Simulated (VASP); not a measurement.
Write the native input for VASP 6.6.1 that does the following.

```
Task                   : single point
Functional             : PBE
Dispersion             : D3(BJ)
Potentials or basis    : VASP PAW PBE potentials, release 64 (Mg_sv, F)
Cutoff                 : 750 eV
k mesh                 : 4 × 4 × 4
Occupations            : gaussian, width 0.1 eV
Spin                   : no spin polarisation
Dipole correction      : no
Mended                 : yes
Further INCAR settings : ALGO = Normal; EDIFF = 1e-06; NBANDS = 60
```

The structure of MgF2 lies in POSCAR:

```
MgF2
1.0
    5.0123390000      0.0000000000      0.0000000000
    0.0000000000      5.0123390000      0.0000000000
    0.0000000000      0.0000000000      5.0123390000
Mg F
4 8
Direct
    0.0000000000      0.5000000000      0.5000000000
    0.5000000000      0.5000000000      0.0000000000
    0.5000000000      0.0000000000      0.5000000000
    0.0000000000      0.0000000000      0.0000000000
    0.3399270000      0.1600730000      0.8399270000
    0.1600730000      0.8399270000      0.3399270000
    0.8399270000      0.3399270000      0.1600730000
    0.6600730000      0.6600730000      0.6600730000
    0.3399270000      0.3399270000      0.3399270000
    0.1600730000      0.6600730000      0.8399270000
    0.8399270000      0.1600730000      0.6600730000
    0.6600730000      0.8399270000      0.1600730000
```

The input as run:

INCAR

```
SYSTEM = MgF2
PREC     = Accurate       ! precision mode
ENCUT    = 750            ! plane-wave cutoff, eV
EDIFF    = 1E-6           ! SCF threshold, eV
ISMEAR   = 0              ! smearing method
SIGMA    = 0.1            ! smearing width, eV
LREAL    = .False.        ! projectors in reciprocal space
LASPH    = .True.         ! aspherical terms in the spheres
NELM     = 120            ! most SCF steps
ALGO     = Normal         ! electronic algorithm
ISIF     = 2              ! what is computed and relaxed
LWAVE    = .False.        ! write WAVECAR
LCHARG   = .False.        ! write CHGCAR
GGA      = PE             ! functional
IVDW     = 12             ! dispersion correction
NBANDS   = 60             ! bands
GGA_COMPAT= .False.
```

KPOINTS

```
Automatic mesh
0
Gamma
  4 4 4
  0 0 0
```

Potentials or basis: VASP PAW PBE potentials, release 64 (Mg_sv, F).

Launch:

```sh
$ cat potpaw_PBE.64/Mg_sv/POTCAR potpaw_PBE.64/F/POTCAR > POTCAR
$ mpirun -np 1 vasp_std > vasp.out
```

It gave:

- Pressure: -2.7 GPa
- Band gap on the k mesh: 6.72 eV
- Dispersion energy per atom: -0.153 eV

Run time: 2.3 min on 1 thread of Intel(R) Xeon(R) Platinum 8259CL CPU @ 2.50GHz (Skylake/Cascade Lake), on a shared host, peak memory 0.37 GiB.
